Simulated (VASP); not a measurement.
# W8C7 (a cell with a defect) in VASP: single point with PBE

Aim: the single point of W8C7 (a cell with a defect) with PBE.

Program: VASP 6.6.1. These are calculated values, not measurements. Logs are shortened: lines on timing, memory, paths and dates and some standing lists are left out, and cuts for length are marked.

## 1. The cell of the first run

The cell holds a defect, 15 atoms: a = 5.844 Å, b = 5.844 Å, c = 5.693 Å, α = 90.00°, β = 90.00°, γ = 120.00°.

## 2. Single point, PBE

Contents of INCAR:

```
PREC = Accurate
ENCUT = 520
EDIFF = 1E-6
ISMEAR = 1
SIGMA = 0.1
LREAL = F
LASPH = T
NELM = 120
ALGO = Normal
ISIF = 2
LWAVE = F
LCHARG = F
GGA = PE
NBANDS = 83
GGA_COMPAT = F
```

Contents of KPOINTS:

```
regular mesh
0
Gamma
  4 4 3
```

Contents of POSCAR:

```
W8C7
1.0
    5.8441481200      0.0000000000      0.0000000000
   -2.9220740600      5.0611807300      0.0000000000
    0.0000000000      0.0000000000      5.6926483200
W C
8 7
Direct
   -0.0002208784     -0.0000711296     -0.0007767914
   -0.0002191602     -0.0000697466      0.4943632281
   -0.0000623717      0.5000080288     -0.0069380713
   -0.0000636489      0.5000068433      0.5005218731
    0.4997012109     -0.0002276149     -0.0069380713
    0.4996994256     -0.0002325544      0.5005257377
    0.4997006818      0.5000088191     -0.0069387740
    0.4997001949      0.5000092143      0.5005204678
    0.3347566420      0.1674192338      0.2467967317
    0.3373868981      0.1687311806      0.7467956496
    0.3331115177      0.6665936626     -0.2531944570
    0.8322880808      0.1674190362      0.2467974343
    0.8309773322      0.1687276242      0.7467956496
    0.8322908104      0.6649543218      0.2467953264
    0.8309711631      0.6623112627      0.7467958253
```

Potentials or basis: VASP PAW PBE potentials, release 64 (W_sv, C).

Started as:

```sh
cat potpaw_PBE.64/W_sv/POTCAR potpaw_PBE.64/C/POTCAR > POTCAR
mpirun -np 1 vasp_std > vasp.out
```

OUTCAR:

```text
PREC = Accurate
   ENCUT = 520
   EDIFF = 1E-6
   ISMEAR = 1
   LREAL = F
   LASPH = T
   NELM = 120
   ISIF = 2
   GGA = PE

 ion  position               nearest neighbor table
   1  1.000  1.000  0.999-  14 2.20   9 2.20  12 2.20  13 2.23  10 2.23  15 2.23   2 2.82   2 2.87
                             7 2.92   5 2.92   3 2.92   3 2.92   5 2.92   7 2.92
   2  1.000  1.000  0.494-   9 2.20  14 2.20  12 2.20  13 2.23  10 2.23  15 2.23   1 2.82   1 2.87
                             4 2.92   8 2.92   6 2.92   6 2.92   8 2.92   4 2.92
   3  1.000  0.500  0.993-  15 2.19  13 2.19  11 2.19  12 2.22  14 2.22   4 2.80   4 2.89   7 2.92
                             5 2.92   1 2.92   1 2.92   5 2.92   7 2.92
   4  1.000  0.500  0.501-  15 2.19  13 2.19  11 2.19  12 2.22  14 2.22   3 2.80   3 2.89   6 2.92
                             8 2.92   2 2.92   2 2.92   8 2.92   6 2.92
   5  0.500  1.000  0.993-  10 2.19  13 2.19  11 2.19  12 2.22   9 2.22   6 2.80   6 2.89   7 2.92
                             3 2.92   1 2.92   1 2.92   3 2.92   7 2.92
   6  0.500  1.000  0.501-  10 2.19  13 2.19  11 2.19  12 2.22   9 2.22   5 2.80   5 2.89   8 2.92
                             4 2.92   2 2.92   2 2.92   4 2.92   8 2.92
   7  0.500  0.500  0.993-  15 2.19  10 2.19  11 2.19  14 2.22   9 2.22   8 2.80   8 2.89   3 2.92
                             5 2.92   1 2.92   1 2.92   5 2.92   3 2.92
   8  0.500  0.500  0.501-  15 2.19  10 2.19  11 2.19   9 2.22  14 2.22   7 2.80   7 2.89   6 2.92
                             4 2.92   2 2.92   2 2.92   4 2.92   6 2.92
   9  0.335  0.167  0.247-   2 2.20   1 2.20   8 2.22   6 2.22   7 2.22   5 2.22
  10  0.337  0.169  0.747-   5 2.19   7 2.19   6 2.19   8 2.19   1 2.23   2 2.23
  11  0.333  0.667  0.747-   7 2.19   3 2.19   5 2.19   6 2.19   8 2.19   4 2.19
  12  0.832  0.167  0.247-   2 2.20   1 2.20   4 2.22   6 2.22   5 2.22   3 2.22
  13  0.831  0.169  0.747-   5 2.19   3 2.19   6 2.19   4 2.19   1 2.23   2 2.23
  14  0.832  0.665  0.247-   2 2.20   1 2.20   8 2.22   4 2.22   7 2.22   3 2.22
  15  0.831  0.662  0.747-   3 2.19   7 2.19   4 2.19   8 2.19   1 2.23   2 2.23

  LATTYP: Found a hexagonal cell.
 ALAT       =     5.8441481200
 C/A-ratio  =     0.9740766666

  Lattice vectors:

 A1 = (   5.8441481200,   0.0000000000,   0.0000000000)
 A2 = (  -2.9220740600,   5.0611807300,   0.0000000000)
 A3 = (   0.0000000000,   0.0000000000,   5.6926483200)

Analysis of symmetry for initial positions (statically):
=====================================================================
 Subroutine PRICEL returns:
 Original cell was already a primitive cell.

 Routine SETGRP: Setting up the symmetry group for a
 hexagonal supercell.

 Subroutine GETGRP returns: Found  2 space group operations
 (whereof  1 operations were pure point group operations)
 out of a pool of 24 trial point group operations.

The static configuration has the point symmetry C_1 .
 The point group associated with its full space group is C_1h.

Analysis of symmetry for dynamics (positions and initial velocities):
=====================================================================
 Subroutine PRICEL returns:
 Original cell was already a primitive cell.

 Routine SETGRP: Setting up the symmetry group for a
 hexagonal supercell.

 Subroutine GETGRP returns: Found  2 space group operations
 (whereof  1 operations were pure point group operations)
 out of a pool of 24 trial point group operations.

The dynamic configuration has the point symmetry C_1 .
 The point group associated with its full space group is C_1h.

 Subroutine INISYM returns: Found  2 space group operations
 (whereof  1 operations are pure point group operations),
 and found     1 'primitive' translations

----------------------------------------------------------------------------------------

                                     Primitive cell

  volume of cell :     168.3788

  direct lattice vectors                    reciprocal lattice vectors
     5.844148120  0.000000000  0.000000000     0.171111337  0.098791177  0.000000000
    -2.922074060  5.061180730  0.000000000     0.000000000  0.197582353  0.000000000
     0.000000000  0.000000000  5.692648320     0.000000000  0.000000000  0.175665164

  length of vectors
     5.844148120  5.844148115  5.692648320     0.197582353  0.197582353  0.175665164

  position of ions in fractional coordinates (direct lattice)
     0.999779122  0.999928870  0.999223209
     0.999780840  0.999930253  0.494363228
     0.999937628  0.500008029  0.993061929
[... 51 lines left out ...]

 Subroutine IBZKPT returns following result:
 ===========================================

 Found     17 irreducible k-points:

 Following reciprocal coordinates:
            Coordinates               Weight
  0.000000  0.000000  0.000000      1.000000
  0.250000  0.000000  0.000000      4.000000
 -0.250000  0.250000  0.000000      2.000000
  0.500000  0.000000  0.000000      2.000000
  0.500000  0.500000  0.000000      1.000000
  0.250000  0.250000  0.000000      2.000000
[... 9 lines left out ...]
 -0.250000  0.500000  0.333333      4.000000
  0.250000  0.500000  0.333333      4.000000
   k-points           NKPTS =     17   k-points in BZ     NKDIM =     17   number of bands    NBANDS=     83
   number of dos      NEDOS =    301   number of ions     NIONS =     15
   total plane-waves  NPLWV =  96768
   dimension x,y,z NGX =    48 NGY =   48 NGZ =   42
   dimension x,y,z NGXF=    96 NGYF=   96 NGZF=   84
   ions per type =               8   7
   NGX,Y,Z   is equivalent  to a cutoff of  13.65, 13.65, 12.27 a.u.
   NGXF,Y,Z  is equivalent  to a cutoff of  27.31, 27.31, 24.53 a.u.
 SYSTEM =  unknown system
   PREC   = accura    normal or accurate (medium, high low for compatibility)
   ISTART =      0    job   : 0-new  1-cont  2-samecut
   ICHARG =      2    charge: 1-file 2-atom 10-const
   ISPIN  =      1    spin polarized calculation?
   LNONCOLLINEAR =      F non collinear calculations
   LSORBIT =      F    spin-orbit coupling
   LASPH  =      T    aspherical Exc in radial PAW
   ENCUT  =  520.0 eV  38.22 Ry    6.18 a.u.  10.87 10.87 10.58*2*pi/ulx,y,z
   NELM   =    120;   NELMIN=  2; NELMDL= -5     # of ELM steps
   EDIFF  = 0.1E-05   stopping-criterion for ELM
   LREAL  =      F    real-space projection
   EDIFFG = 0.1E-04   stopping-criterion for IOM
   NSW    =      0    number of steps for IOM
   IBRION =     -1    ionic relax: 0-MD 1-quasi-New 2-CG
   NFREE  =      0    steps in history (QN), initial steepest desc. (CG)
   ISIF   =      2    stress and relaxation
   ISYM   =      2    0-nonsym 1-usesym 2-fastsym
   POTIM  = 0.5000    time-step for ionic-motion
   TEBEG  =    0.0;   TEEND  =   0.0 temperature during run
   PSTRESS=    0.0 pullay stress
   NELECT =     140.0000    total number of electrons
   NUPDOWN=      -1.0000    fix difference up-down
   EMIN   =  10.00;   EMAX   =-10.00  energy-range for DOS
   EFERMI =   0.00;   METHOD = LEGACY
   ISMEAR =     1;   SIGMA  =   0.10  broadening in eV -4-tet -1-fermi 0-gaus
   EFERMI_NEDOS =   21; number of points for ismear=-14 and -15
   IALGO  =     38    algorithm
   IMIX   =      4    mixing-type and parameters
     AMIX     =   0.40;   BMIX     =  1.00
     AMIX_MAG =   1.60;   BMIX_MAG =  1.00
  volume/ion in A,a.u.               =      11.23        75.75
  Fermi-wavevector in a.u.,A,eV,Ry     =   1.539413  2.909068 32.242966  2.369791
  Thomas-Fermi vector in A             =   2.645644
   LORBIT       =      0    0 simple, 1 ext, 2 COOP (PROOUT), +10 PAW based schemes
   GGA     = PE    functional components
   LHFCALC =     F    Hartree Fock is set to
   AEXX    =    0.0000 exact exchange contribution
   IVDW    =     0    specifies the selected vdW correction
   LEPSILON=     F    determine dielectric tensor
   LRPA    =     F    only Hartree local field effects (RPA)
 non-spin polarized calculation
 Methfessel and Paxton  Order N= 1 SIGMA  =   0.10
  energy-cutoff  :      520.00
  volume of cell :      168.38
 maximum number of plane-waves:      4555
 NGX is ok and might be reduce to    48

 number of electron     140.0000009 magnetization

 Free energy of the ion-electron system (eV)
  ---------------------------------------------------
  ext. energy  EPLUGINS =         0.00000000
  ---------------------------------------------------
  free energy    TOTEN  =      -167.67806491 eV

  energy without entropy =     -167.68003715  energy(sigma->0) =     -167.67872232

 E-fermi :  10.7197     XC(G=0): -13.5008

 val. band max:       10.5999549023   @ k =   0.2500   0.0000   0.3333
 cond. band min:      10.7260327962   @ k =   0.2500   0.2500   0.3333
 fundamental gap:      0.1260778939
 Fermi energy:        10.7197011471

 k-point     1 :       0.0000    0.0000    0.0000
  band No.  band energies     occupation
      1     -63.5153      2.00000
      2     -63.4760      2.00000
      3     -63.4629      2.00000
      4     -63.4628      2.00000
      5     -63.4592      2.00000
      6     -63.4247      2.00000
[... 1434 lines left out ...]
     81      14.3190      0.00000
     82      14.3789      0.00000
 [bands above 82 left out]

------------------------ aborting loop because EDIFF is reached ----------------------------------------

  FORCE on cell =-STRESS in cart. coord.  units (eV):
  Direction    XX          YY          ZZ          XY          YZ          ZX
  --------------------------------------------------------------------------------------
  -------------------------------------------------------------------------------------
  Total       -3.1058701     -3.1059701      2.8526878     -0.0000866      0.0000396     -0.0000682
  in kB      -29.5533325    -29.5542834     27.1442227     -0.0008236      0.0003768     -0.0006489
  external PRESSURE =     -10.6544644 kB  Pullay stress =       0.0000000 kB

 VOLUME and BASIS-vectors are now :
 -----------------------------------------------------------------------------
  energy-cutoff  :      520.00
  volume of cell :      168.38
      direct lattice vectors                 reciprocal lattice vectors
     5.844148120  0.000000000  0.000000000     0.171111337  0.098791177  0.000000000
    -2.922074060  5.061180730  0.000000000     0.000000000  0.197582353  0.000000000
     0.000000000  0.000000000  5.692648320     0.000000000  0.000000000  0.175665164

 POSITION                                       TOTAL-FORCE (eV/Angst)
 -----------------------------------------------------------------------------------
      2.92099      5.06082      5.68823         0.000055     -0.000032     -0.002965
      2.92100      5.06083      2.81424         0.000075     -0.000043      0.003367
      4.38272      2.53063      5.65315         0.011031      0.006324      0.020164
      4.38272      2.53063      2.84930         0.011144      0.006495     -0.019673
     -0.00108      5.06003      5.65315         0.000038     -0.012715      0.020164
     -0.00108      5.06000      2.84932        -0.000053     -0.012899     -0.019673
      1.45926      2.53064      5.65315        -0.010914      0.006301      0.020171
      1.45926      2.53064      2.84929        -0.011189      0.006460     -0.019134
      1.46716      0.84734      1.40493        -0.002564     -0.001548     -0.000227
      1.47869      0.85398      4.25125        -0.009517     -0.005398     -0.000225
     -0.00108      3.37375      4.25130         0.000064     -0.000037     -0.001045
      4.37480      0.84734      1.40493         0.002959     -0.001709     -0.000311
      4.36332      0.85396      4.25125         0.008896     -0.005136     -0.000161
      2.92099      3.36545      1.40492         0.000059      0.002995     -0.000227
      2.92100      3.35208      4.25125        -0.000084      0.010941     -0.000225
 -----------------------------------------------------------------------------------
    total drift:                               -0.011846     -0.020434      0.000049

  FREE ENERGIE OF THE ION-ELECTRON SYSTEM (eV)
  ---------------------------------------------------
  free  energy   TOTEN  =      -167.6780649082 eV

  energy  without entropy=     -167.6800371514  energy(sigma->0) =     -167.67872232
```

Wall time 11 min (1 thread of Oxide Virtual Turin-like, shared host); peak memory 0.34 GiB.

Results:

| Property | Result |
| --- | --- |
| Free energy | -167.6781 eV |
| Pressure | -1.1 GPa |
| Largest force | 0.024 eV/Å |
| Band gap on the k mesh | zero (bands 70 and 71 overlap by 0.46 eV) |

Forces on the atoms (eV/Å):
```
W    0.000  0.000 -0.003
W    0.000  0.000  0.003
W    0.011  0.006  0.020
W    0.011  0.006 -0.020
W    0.000 -0.013  0.020
W    0.000 -0.013 -0.020
W   -0.011  0.006  0.020
W   -0.011  0.006 -0.019
C   -0.003 -0.002  0.000
C   -0.010 -0.005  0.000
C    0.000  0.000 -0.001
C    0.003 -0.002  0.000
C    0.009 -0.005  0.000
C    0.000  0.003  0.000
C    0.000  0.011  0.000
```

Levels at points of the mesh, in eV from the Fermi level:
```tsv
k point	band 68	band 69	band 70	band 71	band 72	band 73
(0.00, 0.00, 0.00)	0.02	0.15	0.15	1.48	1.48	2.09
(0.50, 0.00, 0.00)	-1.39	-0.65	0.26	0.29	1.02	1.19
(0.50, 0.50, 0.00)	-1.39	-0.65	0.26	0.29	1.02	1.19
```

Caveat: the k points lie up to 0.37 Å⁻¹ apart; spin-orbit coupling is left out, which moves the levels of the heavy elements.

The gap in the log of VASP goes by the Fermi energy; the results here count the filled bands.